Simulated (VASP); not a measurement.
A run of VASP 6.6.1:

Contents of INCAR:

```
SYSTEM = TePdO
PREC = Accurate ; ENCUT = 520
EDIFF = 1E-7 ; ISMEAR = -1
SIGMA = 0.02 ; LREAL = .False.
LASPH = .True. ; NELM = 100
ALGO = Normal ; ISIF = 2
LWAVE = .False. ; LCHARG = .False.
LDIPOL = .True. ; IDIPOL = 3
DIPOL = 0.5 0.5 0.304 ; GGA = PE
NBANDS = 18
```

The input KPOINTS:

```
Automatic mesh
0
Gamma
  12 12 1
  0 0 0
```

File POSCAR:

```
TePdO
1.0
    3.5829981333      0.0000000000      0.0000000000
   -1.7914990667      3.1029674052      0.0000000000
    0.0000000000      0.0000000000     29.6027251312
Pd O Te
1 1 1
Direct
    0.0000000000      0.0000000000      0.3109476040
    0.3333333333      0.6666666667      0.3393902840
    0.6666666667      0.3333333333      0.2617403034
```

Potentials or basis: VASP PAW PBE potentials, release 64 (Pd, O, Te).

The run is started by

```bash
$ cat potpaw_PBE.64/Pd/POTCAR potpaw_PBE.64/O/POTCAR potpaw_PBE.64/Te/POTCAR > POTCAR
$ mpirun -np 1 vasp_std > vasp.out
```

Hardware: 1 thread of Oxide Virtual Turin-like Processor (shared host).

Q: Estimate the wall time of this run.

A: Wall time 5.6 min on 1 thread of Oxide Virtual Turin-like Processor, with other jobs on the host, peak memory 0.47 GiB. Counts: scf iterations 28, k points 19.
